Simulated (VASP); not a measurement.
Set up this calculation in VASP 6.6.1, as the native input.

* Task: single point
* Functional: PBE
* Potentials or basis: VASP PAW PBE potentials, release 64 (Hf_pv, Ti_sv, N)
* Cutoff: 520 eV
* k mesh: 6 × 6 × 2
* Occupations: gaussian, width 0.1 eV
* Spin: no spin polarisation
* Dipole correction: no
* Further INCAR settings: ALGO = Normal; EDIFF = 1e-06; NBANDS = 41

The structure of Hf3TiN4 lies in POSCAR:

```
Hf3TiN4
1.0
    3.1133676000      0.0000000000      0.0000000000
   -1.5566838000      2.6962554000      0.0000000000
    0.0000000000      0.0000000000     10.7451938000
Hf Ti N
3 1 4
Direct
    0.6666667000      0.3333333000      0.5000000000
    0.3333333000      0.6666667000      0.7559590000
    0.3333333000      0.6666667000      0.2440410000
    0.6666667000      0.3333333000      0.0000000000
    0.0000000000      0.0000000000      0.6274940000
    0.0000000000      0.0000000000      0.1184420000
    0.0000000000      0.0000000000      0.8815580000
    0.0000000000      0.0000000000      0.3725060000
```

The input as run:

INCAR

```
SYSTEM = Hf3TiN4
PREC = Accurate
ENCUT = 520
EDIFF = 1E-6
ISMEAR = 0
SIGMA = 0.1
LREAL = .False.
LASPH = .True.
NELM = 60
ALGO = Normal
ISIF = 2
LWAVE = .False.
LCHARG = .False.
GGA = PE
NBANDS = 41
```

KPOINTS

```
Automatic mesh
0
Gamma
  6 6 2
  0 0 0
```

Potentials or basis: VASP PAW PBE potentials, release 64 (Hf_pv, Ti_sv, N).

Launch:

```console
$ cat potpaw_PBE.64/Hf_pv/POTCAR potpaw_PBE.64/Ti_sv/POTCAR potpaw_PBE.64/N/POTCAR > POTCAR
$ mpirun -np 1 vasp_std > vasp.out
```

Results of the run:

* Pressure: -1.7 GPa
* Largest force: 0.074 eV/Å
* Band gap on the k mesh: zero (bands 31 and 32 overlap by 1.16 eV)

Caveat: the k points lie up to 0.39 Å⁻¹ apart, too coarse for converged energies and pressures of a metal; spin-orbit coupling is left out, which moves the levels of the heavy elements.

Wall time 78 s on 1 thread of Intel(R) Xeon(R) Platinum 8488C (Sapphire Rapids), on a shared host, peak memory 0.22 GiB.
